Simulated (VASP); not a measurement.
# Si3B4 (I4/mmm) in VASP: relaxation of cell and atoms with PBE

Aim: the relaxation of cell and atoms of Si3B4 with PBE.

Everything below comes from runs of VASP 6.6.1. Logs are shortened: lines on timing, memory, paths and dates and some standing lists are left out, and cuts for length are marked.

**1. The cell of the first run**

It takes space group I4/mmm (No. 139, tetragonal). The conventional cell has a = 4.137 Å, b = 4.137 Å, c = 8.227 Å, α = 90.00°, β = 90.00°, γ = 90.00°. Within 2.7 Å of Si (site symmetry -4m2) lie 6 B at 2.06 to 2.07 Å. Within 2.7 Å of Si (site symmetry 4/mmm) lie 6 B at 2.05 to 2.07 Å. B (site symmetry mmm) has 4 Si at 2.06 to 2.07 Å within 2.7 Å. B (site symmetry 4mm) has 5 Si at 2.05 to 2.07 Å within 2.7 Å.

The cell was generated, and may not be a known phase.

**2. Relaxation of cell and atoms, PBE**

Contents of INCAR:

```
SYSTEM = Si3B4
PREC     = Accurate       ! precision mode
ENCUT    = 500            ! plane-wave cutoff, eV
EDIFF    = 1E-7           ! SCF threshold, eV
ISMEAR   = 0              ! smearing method
SIGMA    = 0.2            ! smearing width, eV
LREAL    = .False.        ! projectors in reciprocal space
LASPH    = .True.         ! aspherical terms in the spheres
NELM     = 120            ! most SCF steps
ALGO     = Normal         ! electronic algorithm
ISIF     = 3              ! what is computed and relaxed
LWAVE    = .False.        ! write WAVECAR
LCHARG   = .False.        ! write CHGCAR
GGA      = PE             ! functional
IBRION   = 2              ! ionic algorithm
NSW      = 36             ! ionic steps
EDIFFG   = -0.08          ! ionic threshold
GGA_COMPAT= .False.      
NELMIN   = 4
```

Contents of KPOINTS:

```
Automatic mesh
0
Gamma
  5 5 5
  0 0 0
```

Contents of POSCAR:

```
Si3B4
1.0
   -2.0683380200      2.0683380200      4.1135974900
    2.0683380200     -2.0683380200      4.1135974900
    2.0683380200      2.0683380200     -4.1135974900
Si B
3 4
Direct
    0.2500000000      0.7500000000      0.5000000000
    0.5000000000      0.5000000000      0.0000000000
    0.7500000000      0.2500000000      0.5000000000
    0.0000000000      0.5000000000      0.5000000000
    0.2505974800      0.2505974800      0.0000000000
    0.5000000000      0.0000000000      0.5000000000
    0.7494025200      0.7494025200      0.0000000000
```

Potentials or basis: VASP PAW PBE potentials, release 64 (Si, B).

On the command line:

```console
> cat potpaw_PBE.64/Si/POTCAR potpaw_PBE.64/B/POTCAR > POTCAR
> mpirun -np 1 vasp_std > vasp.out
```

OUTCAR:

```text
SYSTEM = Si3B4
   PREC = Accurate
   ENCUT = 500
   EDIFF = 1E-7
   ISMEAR = 0
   LREAL = .False.
   LASPH = .True.
   NELM = 120
   ISIF = 3
   GGA = PE
   IBRION = 2
   NSW = 36
   EDIFFG = -0.08
   NELMIN = 4

 ion  position               nearest neighbor table
   1  0.250  0.750  0.500-   4 2.06   6 2.06   5 2.07   7 2.07   5 2.07   7 2.07   2 2.92   2 2.92
                             2 2.92   2 2.92   3 2.93   3 2.93   3 2.93   3 2.93
   2  0.500  0.500  0.000-   5 2.05   7 2.05   6 2.07   4 2.07   6 2.07   4 2.07   1 2.92   3 2.92
                             1 2.92   3 2.92   1 2.92   1 2.92   3 2.92   3 2.92
   3  0.750  0.250  0.500-   4 2.06   6 2.06   5 2.07   7 2.07   5 2.07   7 2.07   2 2.92   2 2.92
                             2 2.92   2 2.92   1 2.93   1 2.93   1 2.93   1 2.93
   4  0.000  0.500  0.500-   1 2.06   3 2.06   2 2.07   2 2.07
   5  0.251  0.251  0.000-   2 2.05   1 2.07   3 2.07   1 2.07   3 2.07
   6  0.500  0.000  0.500-   1 2.06   3 2.06   2 2.07   2 2.07
   7  0.749  0.749  0.000-   2 2.05   3 2.07   1 2.07   1 2.07   3 2.07

  LATTYP: Found a body centered tetragonal cell.
 ALAT       =     4.1366760400
 C/A-ratio  =     1.9888419834

  Lattice vectors:

 A1 = (  -2.0683380200,   2.0683380200,   4.1135974900)
 A2 = (   2.0683380200,  -2.0683380200,   4.1135974900)
 A3 = (   2.0683380200,   2.0683380200,  -4.1135974900)

Analysis of symmetry for initial positions (statically):
=====================================================================
 Subroutine PRICEL returns:
 Original cell was already a primitive cell.

 Routine SETGRP: Setting up the symmetry group for a
 body centered tetragonal supercell.

 Subroutine GETGRP returns: Found 16 space group operations
 (whereof 16 operations were pure point group operations)
 out of a pool of 16 trial point group operations.

The static configuration has the point symmetry D_4h.

Analysis of symmetry for dynamics (positions and initial velocities):
=====================================================================
 Subroutine PRICEL returns:
 Original cell was already a primitive cell.

 Routine SETGRP: Setting up the symmetry group for a
 body centered tetragonal supercell.

 Subroutine GETGRP returns: Found 16 space group operations
 (whereof 16 operations were pure point group operations)
 out of a pool of 16 trial point group operations.

The dynamic configuration has the point symmetry D_4h.

 Subroutine INISYM returns: Found 16 space group operations
 (whereof 16 operations are pure point group operations),
 and found     1 'primitive' translations

----------------------------------------------------------------------------------------

                                     Primitive cell

  volume of cell :      70.3922

  direct lattice vectors                    reciprocal lattice vectors
    -2.068338020  2.068338020  4.113597490     0.000000000  0.241739984  0.121548110
     2.068338020 -2.068338020  4.113597490     0.241739984  0.000000000  0.121548110
     2.068338020  2.068338020 -4.113597490     0.241739984  0.241739984  0.000000000

  length of vectors
     5.047546794  5.047546794  5.047546794     0.270577462  0.270577462  0.341871964

  position of ions in fractional coordinates (direct lattice)
     0.250000000  0.750000000  0.500000000
     0.500000000  0.500000000  0.000000000
     0.750000000  0.250000000  0.500000000
     0.000000000  0.500000000  0.500000000
     0.250597480  0.250597480  0.000000000
     0.500000000  0.000000000  0.500000000
     0.749402520  0.749402520  0.000000000

  ion indices of the primitive-cell ions
   primitive index   ion index
                 1           1
                 2           2
                 3           3
                 4           4
                 5           5
                 6           6
                 7           7

----------------------------------------------------------------------------------------

 KPOINTS: Automatic mesh

Automatic generation of k-mesh.
 Grid dimensions read from file:
 generate k-points for:    5    5    5

 Generating k-lattice:

  Cartesian coordinates                     Fractional coordinates (reciprocal lattice)
     0.000000000  0.048347997  0.024309622     0.200000000  0.000000000  0.000000000
     0.048347997  0.000000000  0.024309622     0.000000000  0.200000000  0.000000000
     0.048347997  0.048347997  0.000000000     0.000000000  0.000000000  0.200000000

  Length of vectors
     0.054115492  0.054115492  0.068374393

  Shift w.r.t. Gamma in fractional coordinates (k-lattice)
     0.000000000  0.000000000  0.000000000

 Subroutine IBZKPT returns following result:
 ===========================================

 Found     18 irreducible k-points:

 Following reciprocal coordinates:
            Coordinates               Weight
  0.000000  0.000000  0.000000      1.000000
  0.200000  0.000000 -0.000000      8.000000
  0.400000  0.000000 -0.000000      8.000000
  0.200000  0.200000 -0.000000      8.000000
  0.400000  0.200000 -0.000000     16.000000
 -0.400000  0.200000  0.000000     16.000000
[... 10 lines left out ...]
 -0.400000  0.400000  0.400000      4.000000
 -0.400000 -0.400000  0.400000      2.000000
   k-points           NKPTS =     18   k-points in BZ     NKDIM =     18   number of bands    NBANDS=     16
   number of dos      NEDOS =    301   number of ions     NIONS =      7
   total plane-waves  NPLWV =  64000
   dimension x,y,z NGX =    40 NGY =   40 NGZ =   40
   dimension x,y,z NGXF=    80 NGYF=   80 NGZF=   80
   ions per type =               3   4
   NGX,Y,Z   is equivalent  to a cutoff of  13.17, 13.17, 13.17 a.u.
   NGXF,Y,Z  is equivalent  to a cutoff of  26.35, 26.35, 26.35 a.u.
 SYSTEM =  Si3B4
   PREC   = accura    normal or accurate (medium, high low for compatibility)
   ISTART =      0    job   : 0-new  1-cont  2-samecut
   ICHARG =      2    charge: 1-file 2-atom 10-const
   ISPIN  =      1    spin polarized calculation?
   LNONCOLLINEAR =      F non collinear calculations
   LSORBIT =      F    spin-orbit coupling
   LASPH  =      T    aspherical Exc in radial PAW
   ENCUT  =  500.0 eV  36.75 Ry    6.06 a.u.   9.20  9.20  9.20*2*pi/ulx,y,z
   NELM   =    120;   NELMIN=  4; NELMDL= -5     # of ELM steps
   EDIFF  = 0.1E-06   stopping-criterion for ELM
   LREAL  =      F    real-space projection
   EDIFFG = -.8E-01   stopping-criterion for IOM
   NSW    =     36    number of steps for IOM
   IBRION =      2    ionic relax: 0-MD 1-quasi-New 2-CG
   NFREE  =      1    steps in history (QN), initial steepest desc. (CG)
   ISIF   =      3    stress and relaxation
   ISYM   =      2    0-nonsym 1-usesym 2-fastsym
   POTIM  = 0.5000    time-step for ionic-motion
   TEBEG  =    0.0;   TEEND  =   0.0 temperature during run
   PSTRESS=    0.0 pullay stress
   NELECT =      24.0000    total number of electrons
   NUPDOWN=      -1.0000    fix difference up-down
   EMIN   =  10.00;   EMAX   =-10.00  energy-range for DOS
   EFERMI =   0.00;   METHOD = LEGACY
   ISMEAR =     0;   SIGMA  =   0.20  broadening in eV -4-tet -1-fermi 0-gaus
   EFERMI_NEDOS =   21; number of points for ismear=-14 and -15
   IALGO  =     38    algorithm
   IMIX   =      4    mixing-type and parameters
     AMIX     =   0.40;   BMIX     =  1.00
     AMIX_MAG =   1.60;   BMIX_MAG =  1.00
  volume/ion in A,a.u.               =      10.06        67.86
  Fermi-wavevector in a.u.,A,eV,Ry     =   1.143678  2.161237 17.796401  1.307999
  Thomas-Fermi vector in A             =   2.280372
   LORBIT       =      0    0 simple, 1 ext, 2 COOP (PROOUT), +10 PAW based schemes
   GGA     = PE    functional components
   LHFCALC =     F    Hartree Fock is set to
   AEXX    =    0.0000 exact exchange contribution
   IVDW    =     0    specifies the selected vdW correction
   LEPSILON=     F    determine dielectric tensor
   LRPA    =     F    only Hartree local field effects (RPA)
 conjugate gradient relaxation of ions
 non-spin polarized calculation
 Gauss-broadening in eV      SIGMA  =   0.20
  energy-cutoff  :      500.00
  volume of cell :       70.39
 maximum number of plane-waves:      1810
 NGX is ok and might be reduce to    40
   NGX = 19   NGY = 19   NGZ = 19

--------------------------------------- Ionic step        1  -------------------------------------------

 number of electron      24.0000000 magnetization

 Free energy of the ion-electron system (eV)
  ---------------------------------------------------
  ext. energy  EPLUGINS =         0.00000000
  ---------------------------------------------------
  free energy    TOTEN  =       -36.05845529 eV

  energy without entropy =      -35.97692451  energy(sigma->0) =      -36.01768990

------------------------ aborting loop because EDIFF is reached ----------------------------------------

  FORCE on cell =-STRESS in cart. coord.  units (eV):
  Direction    XX          YY          ZZ          XY          YZ          ZX
  --------------------------------------------------------------------------------------
  -------------------------------------------------------------------------------------
  Total        6.6683266      6.6683266      8.7995734      0.0000000      0.0000000      0.0000000
  in kB      151.7758332    151.7758332    200.2845195      0.0000000      0.0000000      0.0000000
  external PRESSURE =     167.9453953 kB  Pullay stress =       0.0000000 kB
[... 104 lines left out ...]
  FREE ENERGIE OF THE ION-ELECTRON SYSTEM (eV)
  ---------------------------------------------------
  free  energy   TOTEN  =       -36.4743613496 eV

  energy  without entropy=      -36.3916699488  energy(sigma->0) =      -36.43301565

[... ionic steps 4 to 14 ...]

--------------------------------------- Ionic step       15  -------------------------------------------

 number of electron      24.0000000 magnetization

------------------------ aborting loop because EDIFF is reached ----------------------------------------

  FORCE on cell =-STRESS in cart. coord.  units (eV):
  Direction    XX          YY          ZZ          XY          YZ          ZX
  --------------------------------------------------------------------------------------
  -------------------------------------------------------------------------------------
  Total        0.4103288      0.4103288     -0.6308150      0.0000000     -0.0000000      0.0000000
  in kB        9.4372567      9.4372567    -14.5082746      0.0000000     -0.0000000      0.0000000
  external PRESSURE =       1.4554129 kB  Pullay stress =       0.0000000 kB
[... 67 lines left out ...]
  energy  without entropy=      -36.8292207318  energy(sigma->0) =      -36.84616615

--------------------------------------- Ionic step       17  -------------------------------------------

 number of electron      24.0000000 magnetization

 Free energy of the ion-electron system (eV)
  ---------------------------------------------------
  ext. energy  EPLUGINS =         0.00000000
  ---------------------------------------------------
  free energy    TOTEN  =       -36.87725410 eV

  energy without entropy =      -36.83696146  energy(sigma->0) =      -36.85710778

 E-fermi :   9.0723     XC(G=0): -11.6624

 val. band max:        9.0378953039   @ k =  -0.4000   0.4000   0.2000
 cond. band min:       9.0910658314   @ k =   0.2000   0.2000   0.2000
 fundamental gap:      0.0531705275
 Fermi energy:         9.0722995842

 k-point     1 :       0.0000    0.0000    0.0000
  band No.  band energies     occupation
      1      -6.1295      2.00000
      2       1.6165      2.00000
      3       2.2205      2.00000
      4       2.4205      2.00000
      5       2.4850      2.00000
      6       3.4658      2.00000
[... 8 lines left out ...]
     15      12.8136      0.00000
     16      13.9722      0.00000
[... 355 lines left out ...]
  FREE ENERGIE OF THE ION-ELECTRON SYSTEM (eV)
  ---------------------------------------------------
  free  energy   TOTEN  =       -36.8772541031 eV

  energy  without entropy=      -36.8369614624  energy(sigma->0) =      -36.85710778

 reached required accuracy - stopping structural energy minimisation
```

Run time: 7.3 min. Hardware: 1 thread of Intel Xeon (Emerald Rapids), shared host; peak memory 0.24 GiB.

Results:

```yaml
Free_energy: -36.8773 eV
Relaxed_volume: 9.90 Å³/atom
Relaxed_cell: a = 4.962 Å, b = 4.962 Å, c = 4.962 Å, α = 130.37°, β = 130.37°, γ = 72.82°
Space_group_after_relaxing_to_0.1_Å: I4/mmm (No. 139)
Energy_gained_by_relaxing: 117.0 meV/atom
Ionic_steps: 17
Pressure_after_relaxing: 0.9 GPa
Largest_force_after_relaxing: 0.049 eV/Å
Band_gap_on_the_k_mesh: zero (bands 12 and 13 overlap by 3.11 eV)
```

Forces in eV/Å, atoms in the order of the input:
```
Si   0.000  0.000  0.000
Si   0.000  0.000  0.000
Si   0.000  0.000  0.000
B    0.000  0.000  0.000
B    0.000  0.000 -0.049
B    0.000  0.000  0.000
B    0.000  0.000  0.049
```

Stress tensor (GPa, compression positive):
```
1.16 0.00 0.00
0.00 1.16 0.00
0.00 0.00 0.24
```

The path:
```
step  energy change (eV)  largest force (eV/Å)  pressure (GPa)  volume (Å³)
   1              0.0000                1.5612           16.79        70.39
   2             -0.2955                0.2286           -8.84        81.68
   3             -0.4159                0.6189           -1.41        77.40
   4             -0.4159                0.6340           -1.11        77.25
   5             -0.4550                0.5727           -0.78        76.71
   6             -0.5469                0.4519            0.38        75.09
   7             -0.6581                0.4080            3.29        71.91
   8             -0.6080                0.2703           11.78        65.84
   9             -0.6858                0.3372            6.47        69.36
  10             -0.7075                0.2888            5.64        69.46
  11             -0.7563                0.1695            3.26        69.79
  12             -0.7956                0.0288           -0.97        70.44
  13             -0.7959                0.0422           -1.31        70.49
  14             -0.8020                0.0293           -0.96        70.29
  15             -0.8156                0.0180            0.15        69.66
  16             -0.8047                0.1319            2.79        68.40
  17             -0.8188                0.0495            0.85        69.30
```

Final structure:
```
Si B
1.0
    -2.08275    2.08275    3.99379
     2.08275   -2.08275    3.99379
     2.08275    2.08275   -3.99379
Si B
3 4
Direct
  0.25000 0.75000 0.50000
  0.50000 0.50000 0.00000
  0.75000 0.25000 0.50000
  0.00000 0.50000 0.50000
  0.16399 0.16399 0.00000
  0.50000 0.00000 0.50000
  0.83601 0.83601 0.00000
```

Caveat: the relaxation stopped at a loose force limit of 0.08 eV/Å, so its end isn't a converged minimum.

The gap in the log of VASP goes by the Fermi energy; the results here count the filled bands.